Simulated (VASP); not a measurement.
Write the native input for VASP 6.6.1 that does the following.

| Item | Value |
| --- | --- |
| Task | single point |
| Functional | PBEsol |
| Potentials or basis | VASP PAW PBE potentials, release 64 (H, Br) |
| Cutoff | 500 eV |
| k mesh | 6 × 6 × 4 |
| Occupations | gaussian, width 0.05 eV |
| Spin | no spin polarisation |
| Dipole correction | no |
| Further INCAR settings | ALGO = Normal; EDIFF = 1e-06; NBANDS = 16 |

The structure of HBr lies in POSCAR:

```
HBr
1.0
    3.1365000000     -2.7880000000      0.0000000000
    3.1365000000      2.7880000000      0.0000000000
    0.0000000000      0.0000000000      5.8947000000
H Br
2 2
Direct
    0.9250000000      0.0750000000      0.8210000000
    0.0750000000      0.9250000000      0.3210000000
    0.7500000000      0.2500000000      0.0000000000
    0.2500000000      0.7500000000      0.5000000000
```

This cell differs from its parent crystal: strain +0.025 along x and y, +0.050 along z.

The input as run:

INCAR

```
PREC     = Accurate       # precision mode
ENCUT    = 500            # plane-wave cutoff, eV
EDIFF    = 1E-6           # SCF threshold, eV
ISMEAR   = 0              # smearing method
SIGMA    = 0.05           # smearing width, eV
LREAL    = False          # projectors in reciprocal space
LASPH    = True           # aspherical terms in the spheres
NELM     = 120            # most SCF steps
ALGO     = Normal         # electronic algorithm
ISIF     = 2              # what is computed and relaxed
LWAVE    = False          # write WAVECAR
LCHARG   = True           # write CHGCAR
GGA      = PS             # functional
LELF     = True           # ELF
LVHAR    = True         
NBANDS   = 16             # bands
GGA_COMPAT= False
```

KPOINTS

```
Automatic mesh
0
Gamma
  6 6 4
```

Potentials or basis: VASP PAW PBE potentials, release 64 (H, Br).

The run is started by

```console
$ cat potpaw_PBE.64/H/POTCAR potpaw_PBE.64/Br/POTCAR > POTCAR
$ mpirun -np 1 vasp_std > vasp.out
```

It gave:

| Property | Result |
| --- | --- |
| Pressure | 0.0 GPa |
| Largest force | 0.405 eV/Å |
| Band gap on the k mesh | 4.41 eV |

Caveat: the cell differs from its parent crystal (strain +0.025 along x and y, +0.050 along z); this functional lacks dispersion, which holds the molecules together, so the pressure and a relaxed volume are unreliable; the PAW data sets were made with another functional, which shifts forces and pressure a little.

Wall time 50 s on 1 thread of Intel Xeon 8481C, with other jobs on the host, peak memory 0.23 GiB.
